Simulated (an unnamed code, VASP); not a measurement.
# Mn3Si in VASP and in the unnamed code

```xyz
4
Lattice="0.0000 2.7939 2.7939 2.7939 0.0000 2.7939 2.7939 2.7939 0.0000" Properties=species:S:1:pos:R:3 pbc="T T T"
Mn    2.7939    2.7939    2.7939
Mn    1.3970    1.3970    1.3970
Mn    4.1909    4.1909    4.1909
Si    0.0000    0.0000    0.0000
```

Alike in both runs: functional BLYP; dispersion D3(BJ); k mesh 8 × 8 × 8; occupations fermi-dirac, width 0.05 eV; collinear spin.

The unnamed code relaxed the structure, and its values are those at the end. VASP's run is a single point on that final structure, the one shown.

|  | VASP | unnamed code |
| --- | --- | --- |
| version | VASP 6.6.1 | unnamed code |
| potentials or method | VASP PAW PBE potentials, release 64 (Mn_pv, Si), cutoff 520 eV | plane waves, PAW |
| valence electrons in the cell | 43 | 49 |

```csv
,VASP,unnamed code,unnamed code less VASP
pressure (GPa),0.6,0.0,-0.59
net moment per atom (μB),0.26,0.26,+0.001
size of the moment on the site where the two differ most (μB),2.28,2.20,-0.080
```

VASP's potentials were made for PBE, not for BLYP. Site moments also hang on the region over which each program counts them. VASP's potentials hold 43 valence electrons a cell and the unnamed code's 49, so a difference there can come from the potentials and not from the codes. The unnamed code's warnings: given moment on shells, seeded moment not kept.
